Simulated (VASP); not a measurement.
Set up this calculation in VASP 6.6.1, as the native input.

- Task: single point
- Functional: PBE
- Potentials or basis: VASP PAW PBE potentials, release 64 (Gd, N)
- Cutoff: 800 eV
- k mesh: 8 × 8 × 10
- Occupations: gaussian, width 0.05 eV
- Spin: no spin polarisation
- Dipole correction: no
- Second try: not_converged
- Further INCAR settings: ALGO = All; EDIFF = 1e-06; NBANDS = 31

The structure of GdN lies in POSCAR:

```
GdN
1.0
    4.2975026518      0.0000000000      0.0000000000
    0.0000000000      4.2975026518      0.0000000000
    0.0000000000      0.0000000000      3.5650816776
Gd N
2 2
Direct
    0.5000000000      0.0000000000      0.2485409416
    0.0000000000      0.5000000000      0.7514590584
    0.0000000000      0.0000000000      0.0000000000
    0.5000000000      0.5000000000      0.0000000000
```

These files were run (other wordings do the same):

INCAR

```
PREC = Accurate
ENCUT = 800
EDIFF = 1E-6
ISMEAR = 0
SIGMA = 0.05
LREAL = False
LASPH = True
NELM = 300
ALGO = All
ISIF = 2
LWAVE = False
LCHARG = False
GGA = PE
NBANDS = 31
GGA_COMPAT = False
LMAXMIX = 6
ISEARCH = 1
KPAR = 4
```

KPOINTS

```
regular mesh
0
Gamma
  8 8 10
```

Potentials or basis: VASP PAW PBE potentials, release 64 (Gd, N).

Command:

```bash
$ cat potpaw_PBE.64/Gd/POTCAR potpaw_PBE.64/N/POTCAR > POTCAR
$ mpirun -np 4 vasp_std > vasp.out
```

It gave:

```
Pressure               : -6.0 GPa
Largest force          : 0.054 eV/Å
Band gap on the k mesh : zero (bands 23 and 24 overlap by 0.12 eV)
```

Caveat: the stress differs along the axes, from -8 to -3 GPa; spin-orbit coupling is left out, which moves the levels of the heavy elements; the run has no spin polarisation; semilocal functionals describe open f shells poorly, which spoils levels, moments and volumes.

It took 14 min on 4 MPI ranks on AMD EPYC 7R43 64-Core Processor (Zen 3), on a shared host, peak memory 0.73 GiB a rank.
